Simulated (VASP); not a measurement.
# TePb2Se (an interface model) in VASP: notebook

TePb2Se (an interface model) is run at these levels: PBEsol, PBEsol+D3(BJ); tasks: single point.

All numbers are computed with VASP 6.6.1; they aren't measurements. Logs are shortened: lines on timing, memory, paths and dates and some standing lists are left out, and cuts for length are marked.

## (1) The cell of the first run

The cell holds layers of an interface, 4 atoms: a = 4.313 Å, b = 4.313 Å, c = 6.397 Å, α = 90.00°, β = 90.00°, γ = 90.00°.

## (2) Single point, PBEsol

File INCAR:

```
SYSTEM = TePb2Se
PREC = Accurate
ENCUT = 400
EDIFF = 1E-6
ISMEAR = -1
SIGMA = 0.05
LREAL = .False.
LASPH = .True.
NELM = 120
ALGO = Normal
ISIF = 2
LWAVE = .False.
LCHARG = .False.
GGA = PS
NELECT = 34.0
NBANDS = 28
GGA_COMPAT = .False.
```

File KPOINTS:

```
regular mesh
0
Gamma
  4 4 2
  0 0 0
```

File POSCAR:

```
TePb2Se
1.0
    3.0500000000      3.0500000000      0.0000000000
   -3.0500000000      3.0500000000      0.0000000000
    0.0000000000      0.0000000000      6.3975000000
Se Te Pb
1 1 2
Direct
    0.5035170000      0.4990040000      0.0088300000
    0.9964540000      0.9997960000      0.4749250000
    0.0015900000      0.9835230000      0.9916100000
    0.5077820000      0.5057140000      0.4724190000
```

Potentials or basis: VASP PAW PBE potentials, release 64 (Se, Te, Pb_d).

Command:

```bash
cat potpaw_PBE.64/Se/POTCAR potpaw_PBE.64/Te/POTCAR potpaw_PBE.64/Pb_d/POTCAR > POTCAR
mpirun -np 1 vasp_std > vasp.out
```

OUTCAR:

```text
SYSTEM = TePb2Se
   PREC = Accurate
   ENCUT = 400
   EDIFF = 1E-6
   ISMEAR = -1
   LREAL = .False.
   LASPH = .True.
   NELM = 120
   ISIF = 2
   GGA = PS
   NELECT = 34.0

 ion  position               nearest neighbor table
   1  0.504  0.499  0.009-   4 2.97   3 3.00   3 3.01   3 3.09   3 3.11   4 3.43
   2  0.996  1.000  0.475-   4 3.00   4 3.03   4 3.07   3 3.09   4 3.10   3 3.31
   3  0.002  0.984  0.992-   1 3.00   1 3.01   2 3.09   1 3.09   1 3.11   2 3.31
   4  0.508  0.506  0.472-   1 2.97   2 3.00   2 3.03   2 3.07   2 3.10   1 3.43

  LATTYP: Found a simple tetragonal cell.
 ALAT       =     4.3133513652
 C/A-ratio  =     1.4831854533

  Lattice vectors:

 A1 = (   3.0500000000,   3.0500000000,   0.0000000000)
 A2 = (  -3.0500000000,   3.0500000000,   0.0000000000)
 A3 = (   0.0000000000,   0.0000000000,   6.3975000000)

Analysis of symmetry for initial positions (statically):
=====================================================================
 Subroutine PRICEL returns:
 Original cell was already a primitive cell.

 Routine SETGRP: Setting up the symmetry group for a
 simple tetragonal supercell.

 Subroutine GETGRP returns: Found  1 space group operations
 (whereof  1 operations were pure point group operations)
 out of a pool of 16 trial point group operations.

The static configuration has the point symmetry C_1 .

Analysis of symmetry for dynamics (positions and initial velocities):
=====================================================================
 Subroutine PRICEL returns:
 Original cell was already a primitive cell.

 Routine SETGRP: Setting up the symmetry group for a
 simple tetragonal supercell.

 Subroutine GETGRP returns: Found  1 space group operations
 (whereof  1 operations were pure point group operations)
 out of a pool of 16 trial point group operations.

The dynamic configuration has the point symmetry C_1 .

 Subroutine INISYM returns: Found  1 space group operations
 (whereof  1 operations are pure point group operations),
 and found     1 'primitive' translations

----------------------------------------------------------------------------------------

                                     Primitive cell

  volume of cell :     119.0255

  direct lattice vectors                    reciprocal lattice vectors
     3.050000000  3.050000000  0.000000000     0.163934426  0.163934426  0.000000000
    -3.050000000  3.050000000  0.000000000    -0.163934426  0.163934426  0.000000000
     0.000000000  0.000000000  6.397500000     0.000000000  0.000000000  0.156311059

  length of vectors
     4.313351365  4.313351365  6.397500000     0.231838289  0.231838289  0.156311059

  position of ions in fractional coordinates (direct lattice)
     0.503517000  0.499004000  0.008830000
     0.996454000  0.999796000  0.474925000
     0.001590000  0.983523000  0.991610000
     0.507782000  0.505714000  0.472419000

  ion indices of the primitive-cell ions
   primitive index   ion index
                 1           1
                 2           2
                 3           3
                 4           4

----------------------------------------------------------------------------------------

 KPOINTS: regular mesh

Automatic generation of k-mesh.
 Grid dimensions read from file:
 generate k-points for:    4    4    2

 Generating k-lattice:

  Cartesian coordinates                     Fractional coordinates (reciprocal lattice)
     0.040983607  0.040983607  0.000000000     0.250000000  0.000000000  0.000000000
    -0.040983607  0.040983607  0.000000000     0.000000000  0.250000000  0.000000000
     0.000000000  0.000000000  0.078155530     0.000000000  0.000000000  0.500000000

  Length of vectors
     0.057959572  0.057959572  0.078155530

  Shift w.r.t. Gamma in fractional coordinates (k-lattice)
     0.000000000  0.000000000  0.000000000

 Subroutine IBZKPT returns following result:
 ===========================================

 Found     20 irreducible k-points:

 Following reciprocal coordinates:
            Coordinates               Weight
  0.000000  0.000000  0.000000      1.000000
  0.250000  0.000000  0.000000      2.000000
  0.000000  0.250000  0.000000      2.000000
  0.500000  0.000000  0.000000      1.000000
  0.000000  0.500000  0.000000      1.000000
  0.250000  0.250000  0.000000      2.000000
[... 12 lines left out ...]
 -0.250000  0.500000  0.500000      2.000000
  0.500000  0.500000  0.500000      1.000000
   k-points           NKPTS =     20   k-points in BZ     NKDIM =     20   number of bands    NBANDS=     28
   number of dos      NEDOS =    301   number of ions     NIONS =      4
   total plane-waves  NPLWV =  32928
   dimension x,y,z NGX =    28 NGY =   28 NGZ =   42
   dimension x,y,z NGXF=    56 NGYF=   56 NGZF=   84
   ions per type =               1   1   2
   NGX,Y,Z   is equivalent  to a cutoff of  10.79, 10.79, 10.91 a.u.
   NGXF,Y,Z  is equivalent  to a cutoff of  21.58, 21.58, 21.83 a.u.
 SYSTEM =  TePb2Se
   PREC   = accura    normal or accurate (medium, high low for compatibility)
   ISTART =      0    job   : 0-new  1-cont  2-samecut
   ICHARG =      2    charge: 1-file 2-atom 10-const
   ISPIN  =      1    spin polarized calculation?
   LNONCOLLINEAR =      F non collinear calculations
   LSORBIT =      F    spin-orbit coupling
   LASPH  =      T    aspherical Exc in radial PAW
   ENCUT  =  400.0 eV  29.40 Ry    5.42 a.u.   7.03  7.03 10.43*2*pi/ulx,y,z
   NELM   =    120;   NELMIN=  2; NELMDL= -5     # of ELM steps
   EDIFF  = 0.1E-05   stopping-criterion for ELM
   LREAL  =      F    real-space projection
   EDIFFG = 0.1E-04   stopping-criterion for IOM
   NSW    =      0    number of steps for IOM
   IBRION =     -1    ionic relax: 0-MD 1-quasi-New 2-CG
   NFREE  =      0    steps in history (QN), initial steepest desc. (CG)
   ISIF   =      2    stress and relaxation
   ISYM   =      2    0-nonsym 1-usesym 2-fastsym
   POTIM  = 0.5000    time-step for ionic-motion
   TEBEG  =    0.0;   TEEND  =   0.0 temperature during run
   PSTRESS=    0.0 pullay stress
   NELECT =      34.0000    total number of electrons
   NUPDOWN=      -1.0000    fix difference up-down
   EMIN   =  10.00;   EMAX   =-10.00  energy-range for DOS
   EFERMI =   0.00;   METHOD = LEGACY
   ISMEAR =    -1;   SIGMA  =   0.05  broadening in eV -4-tet -1-fermi 0-gaus
   EFERMI_NEDOS =   21; number of points for ismear=-14 and -15
   IALGO  =     38    algorithm
   IMIX   =      4    mixing-type and parameters
     AMIX     =   0.40;   BMIX     =  1.00
     AMIX_MAG =   1.60;   BMIX_MAG =  1.00
  volume/ion in A,a.u.               =      29.76       200.81
  Fermi-wavevector in a.u.,A,eV,Ry     =   1.078171  2.037449 15.816141  1.162454
  Thomas-Fermi vector in A             =   2.214103
   LORBIT       =      0    0 simple, 1 ext, 2 COOP (PROOUT), +10 PAW based schemes
   GGA     = PS    functional components
   LHFCALC =     F    Hartree Fock is set to
   AEXX    =    0.0000 exact exchange contribution
   IVDW    =     0    specifies the selected vdW correction
   LEPSILON=     F    determine dielectric tensor
   LRPA    =     F    only Hartree local field effects (RPA)
 non-spin polarized calculation
  energy-cutoff  :      400.00
  volume of cell :      119.03
 maximum number of plane-waves:      2180
   NGX = 15   NGY = 15   NGZ = 21

 number of electron      33.9999999 magnetization

 Free energy of the ion-electron system (eV)
  ---------------------------------------------------
  ext. energy  EPLUGINS =         0.00000000
  ---------------------------------------------------
  free energy    TOTEN  =       -42.82240222 eV

  energy without entropy =      -42.77483858  energy(sigma->0) =      -42.79862040

 E-fermi :   3.2855     XC(G=0):  -8.6949

 val. band max:        3.2248263537   @ k =   0.2500   0.0000   0.5000
 cond. band min:       3.2911879340   @ k =   0.2500   0.0000   0.0000
 fundamental gap:      0.0663615803
 Fermi energy:         3.2855277687

 k-point     1 :       0.0000    0.0000    0.0000
  band No.  band energies     occupation
      1     -10.8254      2.00000
      2     -10.8159      2.00000
      3     -10.7460      2.00000
      4     -10.6541      2.00000
      5     -10.6531      2.00000
      6     -10.4580      2.00000
[... 20 lines left out ...]
     27      12.0836      0.00000
     28      12.8487      0.00000

 k-point     2 :       0.2500    0.0000    0.0000
  band No.  band energies     occupation
      1     -10.8361      2.00000
      2     -10.7946      2.00000
      3     -10.7315      2.00000
      4     -10.6593      2.00000
      5     -10.6529      2.00000
      6     -10.4401      2.00000
[... 20 lines left out ...]
     27      12.3245      0.00000
     28      13.1394      0.00000

 k-point     3 :       0.0000    0.2500    0.0000
  band No.  band energies     occupation
      1     -10.8366      2.00000
      2     -10.7940      2.00000
      3     -10.7316      2.00000
      4     -10.6594      2.00000
      5     -10.6528      2.00000
      6     -10.4403      2.00000
[... 20 lines left out ...]
     27      12.3264      0.00000
     28      13.1339      0.00000

 k-point     4 :       0.5000    0.0000    0.0000
  band No.  band energies     occupation
      1     -10.8556      2.00000
      2     -10.7695      2.00000
      3     -10.7115      2.00000
      4     -10.6649      2.00000
      5     -10.6522      2.00000
      6     -10.4243      2.00000
[... 454 lines left out ...]
     27      13.7198      0.00000
     28      13.8035      0.00000

 k-point    19 :      -0.2500    0.5000    0.5000
  band No.  band energies     occupation
      1     -10.9106      2.00000
      2     -10.7382      2.00000
      3     -10.7019      2.00000
      4     -10.6642      2.00000
      5     -10.6575      2.00000
      6     -10.4398      2.00000
[... 20 lines left out ...]
     27      13.7206      0.00000
     28      13.8019      0.00000

 k-point    20 :       0.5000    0.5000    0.5000
  band No.  band energies     occupation
      1     -10.9616      2.00000
      2     -10.7278      2.00000
      3     -10.6895      2.00000
      4     -10.6625      2.00000
      5     -10.6614      2.00000
      6     -10.5056      2.00000
[... 20 lines left out ...]
     27      13.7370      0.00000
     28      13.7451      0.00000

------------------------ aborting loop because EDIFF is reached ----------------------------------------

  FORCE on cell =-STRESS in cart. coord.  units (eV):
  Direction    XX          YY          ZZ          XY          YZ          ZX
  --------------------------------------------------------------------------------------
  -------------------------------------------------------------------------------------
  Total      -61.5247924    -61.4323931    -65.9748518      0.0105460      0.0416992     -0.0100341
  in kB     -828.1724330   -826.9286662   -888.0737569      0.1419580      0.5613037     -0.1350666
  external PRESSURE =    -847.7249520 kB  Pullay stress =       0.0000000 kB

 VOLUME and BASIS-vectors are now :
 -----------------------------------------------------------------------------
  energy-cutoff  :      400.00
  volume of cell :      119.03
      direct lattice vectors                 reciprocal lattice vectors
     3.050000000  3.050000000  0.000000000     0.163934426  0.163934426  0.000000000
    -3.050000000  3.050000000  0.000000000    -0.163934426  0.163934426  0.000000000
     0.000000000  0.000000000  6.397500000     0.000000000  0.000000000  0.156311059

 POSITION                                       TOTAL-FORCE (eV/Angst)
 -----------------------------------------------------------------------------------
      0.01376      3.05769      0.05649         0.067115     -0.157620     -0.391650
     -0.01019      6.08856      3.03833         0.048811      0.289749      0.604506
     -2.99490      3.00459      6.34382        -0.062177      0.135429     -0.593509
      0.00631      3.09116      3.02230        -0.053749     -0.267558      0.380653
 -----------------------------------------------------------------------------------
    total drift:                               -0.000244      0.000352     -0.000445

  FREE ENERGIE OF THE ION-ELECTRON SYSTEM (eV)
  ---------------------------------------------------
  free  energy   TOTEN  =       -42.8224022237 eV

  energy  without entropy=      -42.7748385769  energy(sigma->0) =      -42.79862040
```

Wall time 37 s (1 thread of Intel Xeon Platinum 8259CL at 2.50GHz (Skylake/Cascade Lake), shared host); peak memory 0.2 GiB.

What came out:

| Item | Value |
| --- | --- |
| Free energy | -42.8224 eV |
| Largest force | 0.672 eV/Å |

Forces in eV/Å, atoms in the order of the input:
```
Se   0.067 -0.158 -0.392
Te   0.049  0.290  0.605
Pb  -0.062  0.135 -0.594
Pb  -0.054 -0.268  0.381
```

Caveat: the k points lie up to 0.49 Å⁻¹ apart; the cell carries a net charge on a neutralising background, which shifts energy and pressure; the cell is charged against a uniform background, so pressure and absolute levels hang on convention; the PAW data sets were made with another functional, which shifts forces and pressure a little; spin-orbit coupling is left out, which moves the levels of the heavy elements.

## (3) Single point, PBEsol+D3(BJ)

File INCAR:

```
PREC = Accurate
ENCUT = 400
EDIFF = 1E-6
ISMEAR = -1
SIGMA = 0.05
LREAL = F
LASPH = T
NELM = 120
ALGO = Normal
ISIF = 2
LWAVE = F
LCHARG = F
GGA = PS
IVDW = 12
NBANDS = 28
GGA_COMPAT = F
```

File KPOINTS:

```
regular mesh
0
Gamma
  4 4 2
```

POSCAR is that of step 2.

Potentials or basis: VASP PAW PBE potentials, release 64 (Se, Te, Pb_d).

Command:

```bash
cat potpaw_PBE.64/Se/POTCAR potpaw_PBE.64/Te/POTCAR potpaw_PBE.64/Pb_d/POTCAR > POTCAR
mpirun -np 1 vasp_std > vasp.out
```

It took 35 s on 1 thread of Intel Xeon Platinum 8259CL at 2.50GHz (Skylake/Cascade Lake), shared host; peak memory 0.21 GiB.

It converged, with:

* Free energy: -18.2331 eV
* Pressure: 0.9 GPa
* Largest force: 0.264 eV/Å
* Band gap on the k mesh: 0.38 eV, indirect (the least direct gap lies 1.9 meV higher)
* Dispersion energy per atom: -0.399 eV

Forces in eV/Å, atoms in the order of the input:
```
Se   0.010 -0.050 -0.077
Te   0.013  0.173  0.199
Pb   0.001  0.044 -0.132
Pb  -0.024 -0.167  0.010
```

Stress tensor (GPa, compression positive):
```
 0.91 -0.01  0.02
-0.01  1.02  0.13
 0.02  0.13  0.87
```

Levels at points of the mesh, in eV from the valence-band top:
```tsv
k point	band 16	band 17	band 18	band 19	band 20	band 21	band 22	band 23	band 24	band 25
(0.00, 0.00, 0.00)	-3.17	-3.17	-1.82	-1.82	-1.38	3.28	3.75	4.75	4.78	5.79
(0.50, 0.00, 0.00)	-3.25	-1.45	-1.16	-0.62	-0.31	1.55	1.63	1.70	2.27	3.66
(0.00, 0.50, 0.00)	-3.24	-1.46	-1.16	-0.62	-0.31	1.51	1.64	1.72	2.27	3.66
(0.50, 0.50, 0.00)	-5.15	-3.44	-3.44	-3.09	-2.88	3.18	3.19	4.76	5.65	5.80
(0.00, 0.00, 0.50)	-2.75	-2.38	-2.35	-2.29	-1.52	2.00	3.20	3.74	4.39	4.73
(0.50, 0.00, 0.50)	-1.33	-1.27	-1.01	-0.12	0.00	0.39	0.98	1.13	1.34	1.68
(0.00, 0.50, 0.50)	-1.34	-1.26	-1.01	-0.14	0.00	0.38	0.99	1.15	1.34	1.67
(0.50, 0.50, 0.50)	-4.73	-4.09	-4.09	-1.05	-0.58	1.68	1.73	4.57	4.57	5.67
```

Caveat: the k points lie up to 0.49 Å⁻¹ apart; the PAW data sets were made with another functional, which shifts forces and pressure a little; spin-orbit coupling is left out, which moves the levels of the heavy elements.
